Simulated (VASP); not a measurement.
# SnO (P4/nmm) in VASP: settings compared

SnO is run at these levels: RPBE, LDA, PBEsol; tasks: relaxation of cell and atoms.

Everything below comes from runs of VASP 6.6.1. Logs are shortened: lines on timing, memory, paths and dates and some standing lists are left out, and cuts for length are marked.

## Step 1: The cell of the first run

It takes space group P4/nmm (No. 129, tetragonal). Conventional cell: a = 3.799 Å, b = 3.799 Å, c = 4.841 Å, α = 90.00°, β = 90.00°, γ = 90.00°. Sn (site symmetry 4mm) has 4 O at 2.22 Å within 2.9 Å. Within 2.9 Å of O (site symmetry -4m2) lie 4 Sn at 2.22 Å and 4 O at 2.69 Å.

## Step 2: Relaxation of cell and atoms, RPBE

Contents of INCAR:

```
PREC = Accurate ; ENCUT = 600
EDIFF = 1E-7 ; ISMEAR = 1
SIGMA = 0.01 ; LREAL = False
LASPH = True ; NELM = 60
ALGO = Normal ; ISIF = 3
LWAVE = False ; LCHARG = False
GGA = RP ; IBRION = 2
NSW = 80 ; EDIFFG = -0.01
```

Contents of KPOINTS:

```
regular mesh
0
Gamma
  6 6 6
```

Contents of POSCAR:

```
SnO
1.0
    3.7986000000      0.0000000000      0.0000000000
    0.0000000000      3.7986000000      0.0000000000
    0.0000000000      0.0000000000      4.8408000000
Sn O
2 2
Direct
    0.5000000000      0.0000000000      0.2369000000
    0.0000000000      0.5000000000      0.7631000000
    0.0000000000      0.0000000000      0.0000000000
    0.5000000000      0.5000000000      0.0000000000
```

Potentials or basis: VASP PAW PBE potentials, release 64 (Sn_d, O).

The run is started by

```sh
$ cat potpaw_PBE.64/Sn_d/POTCAR potpaw_PBE.64/O/POTCAR > POTCAR
$ mpirun -np 1 vasp_std > vasp.out
```

OUTCAR:

```text
PREC = Accurate
   ENCUT = 600
   EDIFF = 1E-7
   ISMEAR = 1
   LREAL = False
   LASPH = True
   NELM = 60
   ISIF = 3
   GGA = RP
   IBRION = 2
   NSW = 80
   EDIFFG = -0.01

 ion  position               nearest neighbor table
   1  0.500  0.000  0.237-   3 2.22   4 2.22   4 2.22   3 2.22   2 3.53   2 3.53   2 3.53   2 3.53
                             2 3.70   2 3.70   2 3.70   2 3.70
   2  0.000  0.500  0.763-   3 2.22   4 2.22   3 2.22   4 2.22   1 3.53   1 3.53   1 3.53   1 3.53
                             1 3.70   1 3.70   1 3.70   1 3.70
   3  0.000  0.000  0.000-   1 2.22   2 2.22   2 2.22   1 2.22
   4  0.500  0.500  0.000-   1 2.22   2 2.22   1 2.22   2 2.22

  LATTYP: Found a simple tetragonal cell.
 ALAT       =     3.7986000000
 C/A-ratio  =     1.2743642395

  Lattice vectors:

 A1 = (   3.7986000000,   0.0000000000,   0.0000000000)
 A2 = (   0.0000000000,   3.7986000000,   0.0000000000)
 A3 = (   0.0000000000,   0.0000000000,   4.8408000000)

Analysis of symmetry for initial positions (statically):
=====================================================================
 Subroutine PRICEL returns:
 Original cell was already a primitive cell.

 Routine SETGRP: Setting up the symmetry group for a
 simple tetragonal supercell.

 Subroutine GETGRP returns: Found 16 space group operations
 (whereof  8 operations were pure point group operations)
 out of a pool of 16 trial point group operations.

The static configuration has the point symmetry D_2d.
 The point group associated with its full space group is D_4h.

Analysis of symmetry for dynamics (positions and initial velocities):
=====================================================================
 Subroutine PRICEL returns:
 Original cell was already a primitive cell.

 Routine SETGRP: Setting up the symmetry group for a
 simple tetragonal supercell.

 Subroutine GETGRP returns: Found 16 space group operations
 (whereof  8 operations were pure point group operations)
 out of a pool of 16 trial point group operations.

The dynamic configuration has the point symmetry D_2d.
 The point group associated with its full space group is D_4h.

 Subroutine INISYM returns: Found 16 space group operations
 (whereof  8 operations are pure point group operations),
 and found     1 'primitive' translations

----------------------------------------------------------------------------------------

                                     Primitive cell

  volume of cell :      69.8497

  direct lattice vectors                    reciprocal lattice vectors
     3.798600000  0.000000000  0.000000000     0.263254883  0.000000000  0.000000000
     0.000000000  3.798600000  0.000000000     0.000000000  0.263254883  0.000000000
     0.000000000  0.000000000  4.840800000     0.000000000  0.000000000  0.206577425

  length of vectors
     3.798600000  3.798600000  4.840800000     0.263254883  0.263254883  0.206577425

  position of ions in fractional coordinates (direct lattice)
     0.500000000  0.000000000  0.236900000
     0.000000000  0.500000000  0.763100000
     0.000000000  0.000000000  0.000000000
     0.500000000  0.500000000  0.000000000

  ion indices of the primitive-cell ions
   primitive index   ion index
                 1           1
                 2           2
                 3           3
                 4           4

----------------------------------------------------------------------------------------

 KPOINTS: regular mesh

Automatic generation of k-mesh.
 Grid dimensions read from file:
 generate k-points for:    6    6    6

 Generating k-lattice:

  Cartesian coordinates                     Fractional coordinates (reciprocal lattice)
     0.043875814  0.000000000  0.000000000     0.166666667  0.000000000  0.000000000
     0.000000000  0.043875814  0.000000000     0.000000000  0.166666667  0.000000000
     0.000000000  0.000000000  0.034429571     0.000000000  0.000000000  0.166666667

  Length of vectors
     0.043875814  0.043875814  0.034429571

  Shift w.r.t. Gamma in fractional coordinates (k-lattice)
     0.000000000  0.000000000  0.000000000

 Subroutine IBZKPT returns following result:
 ===========================================

 Found     40 irreducible k-points:

 Following reciprocal coordinates:
            Coordinates               Weight
  0.000000  0.000000  0.000000      1.000000
  0.166667  0.000000  0.000000      4.000000
  0.333333  0.000000  0.000000      4.000000
  0.500000  0.000000  0.000000      2.000000
  0.166667  0.166667  0.000000      4.000000
  0.333333  0.166667  0.000000      8.000000
[... 16 lines left out ...]
  0.333333  0.000000  0.333333      8.000000
  0.500000  0.000000  0.333333      4.000000
 [... further k-points ...]
   k-points           NKPTS =     40   k-points in BZ     NKDIM =     40   number of bands    NBANDS=     24
   number of dos      NEDOS =    301   number of ions     NIONS =      4
   total plane-waves  NPLWV =  36000
   dimension x,y,z NGX =    30 NGY =   30 NGZ =   40
   dimension x,y,z NGXF=    60 NGYF=   60 NGZF=   80
   ions per type =               2   2
   NGX,Y,Z   is equivalent  to a cutoff of  13.13, 13.13, 13.74 a.u.
   NGXF,Y,Z  is equivalent  to a cutoff of  26.26, 26.26, 27.47 a.u.
 SYSTEM =  unknown system
   PREC   = accura    normal or accurate (medium, high low for compatibility)
   ISTART =      0    job   : 0-new  1-cont  2-samecut
   ICHARG =      2    charge: 1-file 2-atom 10-const
   ISPIN  =      1    spin polarized calculation?
   LNONCOLLINEAR =      F non collinear calculations
   LSORBIT =      F    spin-orbit coupling
   LASPH  =      T    aspherical Exc in radial PAW
   ENCUT  =  600.0 eV  44.10 Ry    6.64 a.u.   7.59  7.59  9.67*2*pi/ulx,y,z
   NELM   =     60;   NELMIN=  2; NELMDL= -5     # of ELM steps
   EDIFF  = 0.1E-06   stopping-criterion for ELM
   LREAL  =      F    real-space projection
   EDIFFG = -.1E-01   stopping-criterion for IOM
   NSW    =     80    number of steps for IOM
   IBRION =      2    ionic relax: 0-MD 1-quasi-New 2-CG
   NFREE  =      1    steps in history (QN), initial steepest desc. (CG)
   ISIF   =      3    stress and relaxation
   ISYM   =      2    0-nonsym 1-usesym 2-fastsym
   POTIM  = 0.5000    time-step for ionic-motion
   TEBEG  =    0.0;   TEEND  =   0.0 temperature during run
   PSTRESS=    0.0 pullay stress
   NELECT =      40.0000    total number of electrons
   NUPDOWN=      -1.0000    fix difference up-down
   EMIN   =  10.00;   EMAX   =-10.00  energy-range for DOS
   EFERMI =   0.00;   METHOD = LEGACY
   ISMEAR =     1;   SIGMA  =   0.01  broadening in eV -4-tet -1-fermi 0-gaus
   EFERMI_NEDOS =   21; number of points for ismear=-14 and -15
   IALGO  =     38    algorithm
   IMIX   =      4    mixing-type and parameters
     AMIX     =   0.40;   BMIX     =  1.00
     AMIX_MAG =   1.60;   BMIX_MAG =  1.00
  volume/ion in A,a.u.               =      17.46       117.84
  Fermi-wavevector in a.u.,A,eV,Ry     =   1.359482  2.569048 25.146163  1.848191
  Thomas-Fermi vector in A             =   2.486226
   LORBIT       =      0    0 simple, 1 ext, 2 COOP (PROOUT), +10 PAW based schemes
   GGA     = RP    functional components
   LHFCALC =     F    Hartree Fock is set to
   AEXX    =    0.0000 exact exchange contribution
   IVDW    =     0    specifies the selected vdW correction
   LEPSILON=     F    determine dielectric tensor
   LRPA    =     F    only Hartree local field effects (RPA)
 conjugate gradient relaxation of ions
 non-spin polarized calculation
 Methfessel and Paxton  Order N= 1 SIGMA  =   0.01
  energy-cutoff  :      600.00
  volume of cell :       69.85
 maximum number of plane-waves:      2354
   NGX = 15   NGY = 15   NGZ = 19

--------------------------------------- Ionic step        1  -------------------------------------------

 number of electron      40.0000023 magnetization

 Free energy of the ion-electron system (eV)
  ---------------------------------------------------
  ext. energy  EPLUGINS =         0.00000000
  ---------------------------------------------------
  free energy    TOTEN  =       -21.10350783 eV

  energy without entropy =      -21.10351320  energy(sigma->0) =      -21.10350962

 E-fermi :   7.4877     XC(G=0): -10.0895

 val. band max:        7.4401693811   @ k =   0.0000   0.0000   0.0000
 cond. band min:       7.4960744542   @ k =   0.5000   0.5000   0.0000
 fundamental gap:      0.0559050732
 Fermi energy:         7.4876556322

 k-point     1 :       0.0000    0.0000    0.0000
  band No.  band energies     occupation
      1     -14.7607      2.00000
      2     -14.3005      2.00000
      3     -14.3005      2.00000
      4     -14.3005      2.00000
      5     -14.2600      2.00000
      6     -14.2478      2.00000
[... 637 lines left out ...]
     23      12.9906      0.00000
     24      12.9906      0.00000

 [... further k-points ...]

------------------------ aborting loop because EDIFF is reached ----------------------------------------

  FORCE on cell =-STRESS in cart. coord.  units (eV):
  Direction    XX          YY          ZZ          XY          YZ          ZX
  --------------------------------------------------------------------------------------
  -------------------------------------------------------------------------------------
  Total        3.5805319      3.5805319      2.8726673      0.0000000     -0.0000000      0.0000000
  in kB       82.1284935     82.1284935     65.8918412      0.0000000     -0.0000000      0.0000000
  external PRESSURE =      76.7162761 kB  Pullay stress =       0.0000000 kB
[... 95 lines left out ...]
  FREE ENERGIE OF THE ION-ELECTRON SYSTEM (eV)
  ---------------------------------------------------
  free  energy   TOTEN  =       -21.2199706057 eV

  energy  without entropy=      -21.2199732899  energy(sigma->0) =      -21.21997150

[... ionic steps 4 to 11 ...]

--------------------------------------- Ionic step       12  -------------------------------------------

 number of electron      39.9999983 magnetization

------------------------ aborting loop because EDIFF is reached ----------------------------------------

  FORCE on cell =-STRESS in cart. coord.  units (eV):
  Direction    XX          YY          ZZ          XY          YZ          ZX
  --------------------------------------------------------------------------------------
  -------------------------------------------------------------------------------------
  Total        0.0905662      0.0905662     -0.0616614      0.0000000      0.0000000      0.0000000
  in kB        1.7365154      1.7365154     -1.1822942      0.0000000      0.0000000      0.0000000
  external PRESSURE =       0.7635789 kB  Pullay stress =       0.0000000 kB
[... 61 lines left out ...]
  energy  without entropy=      -21.2710525065  energy(sigma->0) =      -21.27105072

--------------------------------------- Ionic step       14  -------------------------------------------

 number of electron      39.9999984 magnetization

 Free energy of the ion-electron system (eV)
  ---------------------------------------------------
  ext. energy  EPLUGINS =         0.00000000
  ---------------------------------------------------
  free energy    TOTEN  =       -21.27184619 eV

  energy without entropy =      -21.27184887  energy(sigma->0) =      -21.27184708

 E-fermi :   5.1425     XC(G=0):  -9.0469

 val. band max:        5.1340984963   @ k =   0.0000   0.0000   0.0000
 cond. band min:       6.2551572324   @ k =   0.5000   0.5000   0.0000
 fundamental gap:      1.1210587361
 Fermi energy:         5.1425173184

 k-point     1 :       0.0000    0.0000    0.0000
  band No.  band energies     occupation
      1     -16.4244      2.00000
      2     -16.1150      2.00000
      3     -16.1002      2.00000
      4     -16.1002      2.00000
      5     -16.0891      2.00000
      6     -16.0646      2.00000
[... 637 lines left out ...]
     23      11.0166      0.00000
     24      11.0166      0.00000

 [... further k-points ...]

------------------------ aborting loop because EDIFF is reached ----------------------------------------

  FORCE on cell =-STRESS in cart. coord.  units (eV):
  Direction    XX          YY          ZZ          XY          YZ          ZX
  --------------------------------------------------------------------------------------
  -------------------------------------------------------------------------------------
  Total       -0.0077127     -0.0077127     -0.0075484      0.0000000     -0.0000000      0.0000000
  in kB       -0.1476601     -0.1476601     -0.1445129      0.0000000     -0.0000000      0.0000000
  external PRESSURE =      -0.1466110 kB  Pullay stress =       0.0000000 kB
[... 19 lines left out ...]
  FREE ENERGIE OF THE ION-ELECTRON SYSTEM (eV)
  ---------------------------------------------------
  free  energy   TOTEN  =       -21.2718461869 eV

  energy  without entropy=      -21.2718488711  energy(sigma->0) =      -21.27184708

 reached required accuracy - stopping structural energy minimisation
```

It took 11 min on 1 thread of Intel Xeon Platinum 8259CL at 2.50GHz (Skylake/Cascade Lake), shared host; peak memory 0.23 GiB.

Results:

- Free energy: -21.2718 eV
- Relaxed volume: 20.92 Å³/atom
- Relaxed cell: a = 3.913 Å, b = 3.913 Å, c = 5.465 Å, α = 90.00°, β = 90.00°, γ = 90.00°
- Space group after relaxing (to 0.1 Å): P4/nmm (No. 129)
- Energy gained by relaxing: 42.1 meV/atom
- Ionic steps: 14
- Pressure after relaxing: 0.0 GPa
- Band gap on the k mesh: 1.12 eV (least direct gap 1.79 eV)

The path:
```csv
step,energy change (eV),largest force (eV/Å),pressure (GPa),volume (Å³)
1,0.0000,0.7662,7.67,69.85
2,-0.0331,1.2714,-4.25,78.65
3,-0.1165,0.4197,0.49,74.38
4,-0.1303,0.2643,0.32,75.31
5,-0.1382,0.0540,0.12,76.66
6,-0.1446,0.0342,0.20,77.15
7,-0.1579,0.0281,0.49,78.61
8,-0.1619,0.1625,1.29,81.42
9,-0.1647,0.0704,0.85,82.21
10,-0.1662,0.0568,0.26,83.32
11,-0.1668,0.0470,0.22,83.38
12,-0.1681,0.0194,0.08,83.56
13,-0.1675,0.0325,-0.19,83.91
14,-0.1683,0.0007,-0.01,83.69
```

Final structure:
```xyz
4
Lattice="3.9132 0.0000 0.0000 0.0000 3.9132 0.0000 0.0000 0.0000 5.4651" Properties=species:S:1:pos:R:3 pbc="T T T"
Sn    1.9566    0.0000    1.1680
Sn    0.0000    1.9566    4.2972
O     0.0000    0.0000    0.0000
O     1.9566    1.9566    0.0000
```

Levels at points of the mesh, in eV from the valence-band top:
```
           k point  band 17  band 18  band 19  band 20  band 21  band 22  band 23  band 24
(0.00, 0.00, 0.00)    -2.85    -2.59    -2.59     0.00     1.79     3.73     5.36     5.36
(0.50, 0.00, 0.00)    -4.11    -4.11    -1.90    -1.90     2.94     2.94     5.40     5.40
(0.50, 0.50, 0.00)    -1.97    -1.97    -1.59    -1.59     1.12     1.12     4.84     4.84
(0.00, 0.00, 0.50)    -2.87    -2.60    -2.60    -1.64     1.91     3.82     3.85     3.85
(0.50, 0.00, 0.50)    -4.09    -4.09    -1.33    -1.33     2.44     2.44     5.83     5.83
(0.50, 0.50, 0.50)    -1.97    -1.97    -1.94    -1.94     3.04     3.04     3.40     3.40
```

Caveat: the volume moved by over 15 % at a fixed basis, so the end points are rough; the PAW data sets were made with another functional, which shifts forces and pressure a little; spin-orbit coupling is left out, which moves the levels of the heavy elements. Zero-point motion and thermal expansion aren't in these numbers.

## Step 3: Relaxation of cell and atoms, LDA

Contents of INCAR:

```
  PREC = Accurate
  ENCUT = 600
  EDIFF = 1E-7
  ISMEAR = 1
  SIGMA = 0.01
  LREAL = False
  LASPH = True
  NELM = 60
  ALGO = Normal
  ISIF = 3
  LWAVE = False
  LCHARG = False
  GGA = CA
  IBRION = 2
  NSW = 80
  EDIFFG = -0.01
```

Contents of KPOINTS:

```
Automatic mesh
0
Gamma
  6 6 6
```

POSCAR is that of step 2.

Potentials or basis: VASP PAW LDA potentials, release 64 (Sn_d, O).

The run is started by

```sh
$ cat potpaw_LDA.64/Sn_d/POTCAR potpaw_LDA.64/O/POTCAR > POTCAR
$ mpirun -np 1 vasp_std > vasp.out
```

It took 7.7 min on 1 thread of Intel Xeon Platinum 8259CL at 2.50GHz (Skylake/Cascade Lake), shared host; peak memory 0.22 GiB.

It converged, with:

```yaml
Free_energy: -25.7439 eV
Relaxed_volume: 16.41 Å³/atom
Relaxed_cell: a = 3.765 Å, b = 3.765 Å, c = 4.630 Å, α = 90.00°, β = 90.00°, γ = 90.00°
Space_group_after_relaxing_to_0.1_Å: P4/nmm (No. 129)
Energy_gained_by_relaxing: 6.9 meV/atom
Ionic_steps: 12
Pressure_after_relaxing: 0.0 GPa
Band_gap_on_the_k_mesh: zero (bands 20 and 21 overlap by 0.27 eV)
```

The path:
```csv
step,energy change (eV),largest force (eV/Å),pressure (GPa),volume (Å³)
1,0.0000,0.0091,-2.00,69.85
2,-0.0052,0.4536,1.30,67.67
3,-0.0086,0.2707,-0.02,68.50
4,-0.0144,0.1837,-0.11,67.95
5,-0.0189,0.1568,-0.11,66.36
6,-0.0200,0.0233,-0.15,66.92
7,-0.0244,0.0120,0.10,66.34
8,-0.0270,0.0621,0.55,65.45
9,-0.0247,0.1888,-1.08,65.92
10,-0.0276,0.0174,0.04,65.60
11,-0.0276,0.0194,0.02,65.60
12,-0.0276,0.0009,0.02,65.63
```

Final structure:
```
CELL_PARAMETERS angstrom
3.76500 0.00000 0.00000
0.00000 3.76500 0.00000
0.00000 0.00000 4.63025
ATOMIC_POSITIONS crystal
Sn 0.50000 0.00000 0.24846
Sn 0.00000 0.50000 0.75154
O 0.00000 0.00000 0.00000
O 0.50000 0.50000 0.00000
```

Levels at points of the mesh, in eV from the Fermi level:
```csv
k point,band 18,band 19,band 20,band 21,band 22,band 23
"(0.00, 0.00, 0.00)",-3.25,-3.25,0.07,2.39,4.52,4.52
"(0.50, 0.00, 0.00)",-5.01,-2.89,-2.89,3.46,3.46,5.89
"(0.50, 0.50, 0.00)",-2.56,-1.89,-1.89,-0.20,-0.20,4.50
"(0.00, 0.00, 0.50)",-3.27,-2.67,-2.24,1.63,2.64,2.64
"(0.50, 0.00, 0.50)",-4.95,-1.76,-1.76,2.86,2.86,5.28
"(0.50, 0.50, 0.50)",-2.91,-2.56,-2.56,2.28,2.28,4.47
```

Caveat: semilocal functionals underestimate gaps, and a narrow one can read as zero; spin-orbit coupling is left out, which moves the levels of the heavy elements. LDA usually gives volumes a few per cent too small.

(Continued in part 2 of 2.)

The gap in the log of VASP goes by the Fermi energy; the results here count the filled bands.